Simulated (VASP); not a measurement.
# Fe (Im-3m) in VASP: notebook

Runs on Fe. Level: PBEsol-based global hybrid with 25 % exact exchange. Tasks: single point.

Program: VASP 6.6.1. These are calculated values, not measurements. Logs are shortened: lines on timing, memory, paths and dates and some standing lists are left out, and cuts for length are marked.

## (1) The cell of the first run

It takes space group Im-3m (No. 229, cubic). The conventional cell has a = 2.875 Å, b = 2.875 Å, c = 2.875 Å, α = 90.00°, β = 90.00°, γ = 90.00°. Fe (site symmetry m-3m) has 14 Fe at 2.49 to 2.88 Å within 3.3 Å.

## (2) Single point, PBEsol-based global hybrid with 25 % exact exchange, collinear spin, ferromagnetic start

Input file POSCAR:

```
Fe
1.0
   -1.4376182369      1.4376182369      1.4376182369
    1.4376182369     -1.4376182369      1.4376182369
    1.4376182369      1.4376182369     -1.4376182369
Fe
1
Direct
    0.0000000000      0.0000000000      0.0000000000
```

Input file INCAR.step1:

```
SYSTEM = Fe
PREC = Accurate
ENCUT = 510
EDIFF = 1E-5
ISMEAR = -1
SIGMA = 0.05
LREAL = .FALSE.
LASPH = .TRUE.
NELM = 200
ALGO = Normal
ISIF = 2
LWAVE = .TRUE.
LCHARG = .FALSE.
ISPIN = 2
MAGMOM = 3
LORBIT = 11
LMAXMIX = 4
GGA = PE
NBANDS = 18
GGA_COMPAT = .FALSE.
```

Input file INCAR.step2:

```
SYSTEM = Fe
PREC = Accurate
ENCUT = 510
EDIFF = 1E-6
ISMEAR = -1
SIGMA = 0.05
LREAL = .FALSE.
LASPH = .TRUE.
NELM = 200
ALGO = Normal
ISIF = 2
LWAVE = .FALSE.
LCHARG = .FALSE.
ISPIN = 2
MAGMOM = 3
LORBIT = 11
LMAXMIX = 4
GGA = PS
LHFCALC = .TRUE.
AEXX = 0.25
PRECFOCK = Normal
ISTART = 1
NBANDS = 18
GGA_COMPAT = .FALSE.
```

Input file KPOINTS:

```
regular mesh
0
G
  7 7 7
  0 0 0
```

Potentials or basis: VASP PAW PBE potentials, release 64 (Fe_sv).

Started as:

```
$ cat potpaw_PBE.64/Fe_sv/POTCAR > POTCAR
$ cp INCAR.step1 INCAR
$ mpirun -np 1 vasp_std > vasp.out
$ cp INCAR.step2 INCAR
$ mpirun -np 1 vasp_std > vasp.out
```

OUTCAR:

```text
SYSTEM = Fe
   PREC = Accurate
   ENCUT = 510
   EDIFF = 1E-6
   ISMEAR = -1
   LREAL = .FALSE.
   LASPH = .TRUE.
   NELM = 200
   ISIF = 2
   ISPIN = 2
   LORBIT = 11
   GGA = PS
   LHFCALC = .TRUE.
   AEXX = 0.25
   PRECFOCK = Normal
   ISTART = 1

 ion  position               nearest neighbor table
   1  0.000  0.000  0.000-

  LATTYP: Found a body centered cubic cell.
 ALAT       =     2.8752364738

  Lattice vectors:

 A1 = (  -1.4376182369,   1.4376182369,   1.4376182369)
 A2 = (   1.4376182369,  -1.4376182369,   1.4376182369)
 A3 = (   1.4376182369,   1.4376182369,  -1.4376182369)

Analysis of symmetry for initial positions (statically):
=====================================================================
 Subroutine PRICEL returns:
 Original cell was already a primitive cell.

 Routine SETGRP: Setting up the symmetry group for a
 body centered cubic supercell.

 Subroutine GETGRP returns: Found 48 space group operations
 (whereof 48 operations were pure point group operations)
 out of a pool of 48 trial point group operations.

The static configuration has the point symmetry O_h .

Analysis of symmetry for dynamics (positions and initial velocities):
=====================================================================
 Subroutine PRICEL returns:
 Original cell was already a primitive cell.

 Routine SETGRP: Setting up the symmetry group for a
 body centered cubic supercell.

 Subroutine GETGRP returns: Found 48 space group operations
 (whereof 48 operations were pure point group operations)
 out of a pool of 48 trial point group operations.

The dynamic configuration has the point symmetry O_h .

Analysis of structural, dynamic, and magnetic symmetry:
=====================================================================
 Subroutine PRICEL returns:
 Original cell was already a primitive cell.

 Routine SETGRP: Setting up the symmetry group for a
 body centered cubic supercell.

 Subroutine GETGRP returns: Found 48 space group operations
 (whereof 48 operations were pure point group operations)
 out of a pool of 48 trial point group operations.

The overall configuration has the point symmetry O_h .

 Subroutine INISYM returns: Found 48 space group operations
 (whereof 48 operations are pure point group operations),
 and found     1 'primitive' translations

----------------------------------------------------------------------------------------

                                     Primitive cell

  volume of cell :      11.8848

  direct lattice vectors                    reciprocal lattice vectors
    -1.437618237  1.437618237  1.437618237     0.000000000  0.347797480  0.347797480
     1.437618237 -1.437618237  1.437618237     0.347797480  0.000000000  0.347797480
     1.437618237  1.437618237 -1.437618237     0.347797480  0.347797480  0.000000000

  length of vectors
     2.490027828  2.490027828  2.490027828     0.491859913  0.491859913  0.491859913

  position of ions in fractional coordinates (direct lattice)
     0.000000000  0.000000000  0.000000000

  ion indices of the primitive-cell ions
   primitive index   ion index
                 1           1

----------------------------------------------------------------------------------------

 KPOINTS: regular mesh

Automatic generation of k-mesh.
 Grid dimensions read from file:
 generate k-points for:    7    7    7

 Generating k-lattice:

  Cartesian coordinates                     Fractional coordinates (reciprocal lattice)
     0.000000000  0.049685354  0.049685354     0.142857143  0.000000000  0.000000000
     0.049685354  0.000000000  0.049685354     0.000000000  0.142857143  0.000000000
     0.049685354  0.049685354  0.000000000     0.000000000  0.000000000  0.142857143

  Length of vectors
     0.070265702  0.070265702  0.070265702

  Shift w.r.t. Gamma in fractional coordinates (k-lattice)
     0.000000000  0.000000000  0.000000000

 Subroutine IBZKPT returns following result:
 ===========================================

 Found     20 irreducible k-points:

 Following reciprocal coordinates:
            Coordinates               Weight
  0.000000  0.000000  0.000000      1.000000
  0.142857  0.000000  0.000000     12.000000
  0.285714  0.000000  0.000000     12.000000
  0.428571  0.000000  0.000000     12.000000
  0.142857  0.142857  0.000000     24.000000
  0.285714  0.142857 -0.000000     48.000000
[... 12 lines left out ...]
 -0.428571 -0.428571  0.285714      8.000000
 -0.428571  0.428571  0.428571      6.000000
   k-points           NKPTS =     20   k-points in BZ     NKDIM =    343   number of bands    NBANDS=     18
   number of dos      NEDOS =    301   number of ions     NIONS =      1
   total plane-waves  NPLWV =   5832
   dimension x,y,z NGX =    18 NGY =   18 NGZ =   18
   dimension x,y,z NGXF=    36 NGYF=   36 NGZF=   36
   ions per type =               1
   NGX,Y,Z   is equivalent  to a cutoff of  12.02, 12.02, 12.02 a.u.
   NGXF,Y,Z  is equivalent  to a cutoff of  24.04, 24.04, 24.04 a.u.
 SYSTEM =  Fe
   PREC   = accura    normal or accurate (medium, high low for compatibility)
   ISTART =      1    job   : 0-new  1-cont  2-samecut
   ICHARG =      0    charge: 1-file 2-atom 10-const
   ISPIN  =      2    spin polarized calculation?
   LNONCOLLINEAR =      F non collinear calculations
   LSORBIT =      F    spin-orbit coupling
   LASPH  =      T    aspherical Exc in radial PAW
   ENCUT  =  510.0 eV  37.48 Ry    6.12 a.u.   4.59  4.59  4.59*2*pi/ulx,y,z
   NELM   =    200;   NELMIN=  2; NELMDL=  0     # of ELM steps
   EDIFF  = 0.1E-05   stopping-criterion for ELM
   LREAL  =      F    real-space projection
   EDIFFG = 0.1E-04   stopping-criterion for IOM
   NSW    =      0    number of steps for IOM
   IBRION =     -1    ionic relax: 0-MD 1-quasi-New 2-CG
   NFREE  =      0    steps in history (QN), initial steepest desc. (CG)
   ISIF   =      2    stress and relaxation
   ISYM   =      3    0-nonsym 1-usesym 2-fastsym
   POTIM  = 0.5000    time-step for ionic-motion
   TEBEG  =    0.0;   TEEND  =   0.0 temperature during run
   PSTRESS=    0.0 pullay stress
   NELECT =      16.0000    total number of electrons
   NUPDOWN=      -1.0000    fix difference up-down
   EMIN   =  10.00;   EMAX   =-10.00  energy-range for DOS
   EFERMI =   0.00;   METHOD = LEGACY
   ISMEAR =    -1;   SIGMA  =   0.05  broadening in eV -4-tet -1-fermi 0-gaus
   EFERMI_NEDOS =   21; number of points for ismear=-14 and -15
   IALGO  =     38    algorithm
   IMIX   =      1    mixing-type and parameters
     AMIX     =   0.40;   BMIX     =  1.00
     AMIX_MAG =   1.60;   BMIX_MAG =  1.00
  volume/ion in A,a.u.               =      11.88        80.20
  Fermi-wavevector in a.u.,A,eV,Ry     =   1.807665  3.415991 44.459109  3.267652
  Thomas-Fermi vector in A             =   2.866902
   LORBIT       =     11    0 simple, 1 ext, 2 COOP (PROOUT), +10 PAW based schemes
   GGA     = PS    functional components
   LHFCALC =     T    Hartree Fock is set to
   PRECFOCK=normal    Normal, Fast or Accurate (Low or Medium for compatibility)
   ENCUT4O =  -1.0   cutoff for four orbital integrals eV
   NKREDX  =     1    reduce k-point grid by
   NKREDY  =     1    reduce k-point grid by
   NKREDZ  =     1    reduce k-point grid by
   AEXX    =    0.2500 exact exchange contribution
   HFSCREEN=    0.0000 screening length (either q_TF or 0.3 A-1)
   HFSCREENC=   0.0000 screening length for correlation (either q_TF or 0.3 A-1)
   ENCUTFOCK=  -1.0 apply spherical cutoff to Coloumb kernel
   IVDW    =     0    specifies the selected vdW correction
   LEPSILON=     F    determine dielectric tensor
   LRPA    =     F    only Hartree local field effects (RPA)
 spin polarized calculation
  energy-cutoff  :      510.00
  volume of cell :       11.88
 maximum number of plane-waves:       321
  NGX = 14; NGY = 14; NGZ = 14

 number of electron      15.9999961 magnetization       2.8548167

 Free energy of the ion-electron system (eV)
  ---------------------------------------------------
  ext. energy  EPLUGINS =         0.00000000
  ---------------------------------------------------
  free energy    TOTEN  =       -13.15195322 eV

  energy without entropy =      -13.14980251  energy(sigma->0) =      -13.15087786

 E-fermi :  11.4464     XC(G=0): -10.6411

 val. band max:       11.0590074532   @ k =   0.1429   0.1429   0.0000
 cond. band min:      11.4906538618   @ k =  -0.2857   0.2857   0.1429
 fundamental gap:      0.4316464086
 Fermi energy:        11.4463645888

 spin component 1

 k-point     1 :       0.0000    0.0000    0.0000
  band No.  band energies     occupation
      1     -83.6977      1.00000
      2     -48.1535      1.00000
      3     -48.1535      1.00000
      4     -48.1535      1.00000
      5       1.4742      1.00000
      6       5.9913      1.00000
[... 10 lines left out ...]
     17      44.2230      0.00000
     18      44.2230      0.00000

 k-point     2 :       0.1429    0.0000    0.0000
  band No.  band energies     occupation
      1     -83.6847      1.00000
      2     -48.2253      1.00000
      3     -48.1784      1.00000
      4     -48.1546      1.00000
      5       2.3576      1.00000
      6       5.7972      1.00000
[... 10 lines left out ...]
     17      44.4893      0.00000
     18      46.2069      0.00000

 k-point     3 :       0.2857    0.0000    0.0000
  band No.  band energies     occupation
      1     -83.6555      1.00000
      2     -48.3857      1.00000
      3     -48.2337      1.00000
      4     -48.1571      1.00000
      5       3.9452      1.00000
      6       5.3778      1.00000
[... 328 lines left out ...]
 k-point    19 :      -0.4286   -0.4286    0.2857
  band No.  band energies     occupation
      1     -83.5914      1.00000
      2     -48.4353      1.00000
      3     -48.4353      1.00000
      4     -48.3414      1.00000
      5       4.3834      1.00000
      6       4.3834      1.00000
[... 10 lines left out ...]
     17      53.7885      0.00000
     18      56.1499      0.00000

 k-point    20 :      -0.4286    0.4286    0.4286
  band No.  band energies     occupation
      1     -83.5830      1.00000
      2     -48.4293      1.00000
      3     -48.4172      1.00000
      4     -48.4172      1.00000
      5       4.0241      1.00000
      6       4.0586      1.00000
[... 10 lines left out ...]
     17      55.4553      0.00000
     18      55.4553      0.00000
 Fermi energy:        11.4463645888

 spin component 2

 k-point     1 :       0.0000    0.0000    0.0000
  band No.  band energies     occupation
      1     -79.0540      1.00000
      2     -43.1123      1.00000
      3     -43.1123      1.00000
      4     -43.1123      1.00000
      5       1.0917      1.00000
      6      12.7959      0.00000
[... 10 lines left out ...]
     17      45.6830      0.00000
     18      45.6831      0.00000

 k-point     2 :       0.1429    0.0000    0.0000
  band No.  band energies     occupation
      1     -79.0375      1.00000
      2     -43.2072      1.00000
      3     -43.1409      1.00000
      4     -43.1116      1.00000
      5       1.9920      1.00000
      6      12.2469      0.00000
[... 10 lines left out ...]
     17      44.8581      0.00000
     18      47.2246      0.00000

 k-point     3 :       0.2857    0.0000    0.0000
  band No.  band energies     occupation
      1     -79.0001      1.00000
      2     -43.4184      1.00000
      3     -43.2040      1.00000
      4     -43.1086      1.00000
      5       4.3673      1.00000
      6      10.6495      1.00000
[... 328 lines left out ...]
 k-point    19 :      -0.4286   -0.4286    0.2857
  band No.  band energies     occupation
      1     -78.9204      1.00000
      2     -43.4557      1.00000
      3     -43.4557      1.00000
      4     -43.3304      1.00000
      5       8.6235      1.00000
      6       8.6235      1.00000
[... 10 lines left out ...]
     17      54.1359      0.00000
     18      56.7106      0.00000

 k-point    20 :      -0.4286    0.4286    0.4286
  band No.  band energies     occupation
      1     -78.9103      1.00000
      2     -43.4445      1.00000
      3     -43.4259      1.00000
      4     -43.4258      1.00000
      5       8.1803      1.00000
      6       8.3939      1.00000
[... 10 lines left out ...]
     17      55.9946      0.00000
     18      55.9946      0.00000

------------------------ aborting loop because EDIFF is reached ----------------------------------------

  FORCE on cell =-STRESS in cart. coord.  units (eV):
  Direction    XX          YY          ZZ          XY          YZ          ZX
  --------------------------------------------------------------------------------------
  -------------------------------------------------------------------------------------
  Total       -0.1873011     -0.1873011     -0.1873011      0.0000000      0.0000000     -0.0000000
  in kB      -25.2499289    -25.2499289    -25.2499289      0.0000000      0.0000000     -0.0000000
  external PRESSURE =     -25.2499289 kB  Pullay stress =       0.0000000 kB

 VOLUME and BASIS-vectors are now :
 -----------------------------------------------------------------------------
  energy-cutoff  :      510.00
  volume of cell :       11.88
      direct lattice vectors                 reciprocal lattice vectors
    -1.437618237  1.437618237  1.437618237     0.000000000  0.347797480  0.347797480
     1.437618237 -1.437618237  1.437618237     0.347797480  0.000000000  0.347797480
     1.437618237  1.437618237 -1.437618237     0.347797480  0.347797480  0.000000000

 POSITION                                       TOTAL-FORCE (eV/Angst)
 -----------------------------------------------------------------------------------
      0.00000      0.00000      0.00000         0.000000      0.000000     -0.000000
 -----------------------------------------------------------------------------------
    total drift:                               -0.000000     -0.000000     -0.000000

  FREE ENERGIE OF THE ION-ELECTRON SYSTEM (eV)
  ---------------------------------------------------
  free  energy   TOTEN  =       -13.1519532152 eV

  energy  without entropy=      -13.1498025133  energy(sigma->0) =      -13.15087786

 total charge

# of ion       s       p       d       tot
------------------------------------------
    1        2.180   6.028   5.477  13.685

 magnetization (x)

# of ion       s       p       d       tot
------------------------------------------
    1       -0.009  -0.027   3.067   3.032
```

It took 21 min on 1 thread of Intel Xeon 6975P-C (Granite Rapids), shared host; peak memory 0.13 GiB.

Results:

```
Free energy                                           : -13.1520 eV
Pressure                                              : -2.5 GPa
Net moment                                            : 2.85 μB per cell
Site moments                                          : Fe +3.03 μB
Valence electrons inside the program's atomic spheres : Fe 13.69
```

Caveat: the k points lie up to 0.44 Å⁻¹ apart; the PAW data sets were made with another functional, which shifts forces and pressure a little.

## (3) Single point, PBEsol-based global hybrid with 25 % exact exchange, collinear spin, ferromagnetic start

POSCAR is that of step 2.

INCAR.step1 is that of step 2.

INCAR.step2 is that of step 2.

KPOINTS is that of step 2.

Potentials or basis: VASP PAW PBE potentials, release 64 (Fe_sv).

Started as:

```
$ cat potpaw_PBE.64/Fe_sv/POTCAR > POTCAR
$ cp INCAR.step1 INCAR
$ mpirun -np 1 vasp_std > vasp.out
$ cp INCAR.step2 INCAR
$ mpirun -np 1 vasp_std > vasp.out
```

Wall time 50 min (1 thread of Intel Xeon Platinum 8375C at 2.90GHz (Ice Lake), shared host); peak memory 0.14 GiB.

It converged, with:

| Quantity | Value |
| --- | --- |
| Free energy | -13.1520 eV |
| Pressure | -2.5 GPa |
| Net moment | 2.85 μB per cell |
| Site moments | Fe +3.03 μB |
| Valence electrons inside the program's atomic spheres | Fe 13.69 |

Levels at points of the mesh, in eV from the Fermi level:
Spin up:
| k point | band 5 | band 6 | band 7 | band 8 | band 9 | band 10 | band 11 | band 12 | band 13 | band 14 |
| --- | --- | --- | --- | --- | --- | --- | --- | --- | --- | --- |
| (0.00, 0.00, 0.00) | -9.97 | -5.46 | -5.46 | -5.46 | -4.17 | -4.17 | 25.40 | 25.40 | 25.40 | 30.80 |
Spin down:
```tsv
k point	band 5	band 6	band 7	band 8	band 9	band 10
(0.00, 0.00, 0.00)	-10.35	1.35	1.35	1.35	4.10	4.10
```

Caveat: the k points lie up to 0.44 Å⁻¹ apart; the PAW data sets were made with another functional, which shifts forces and pressure a little.
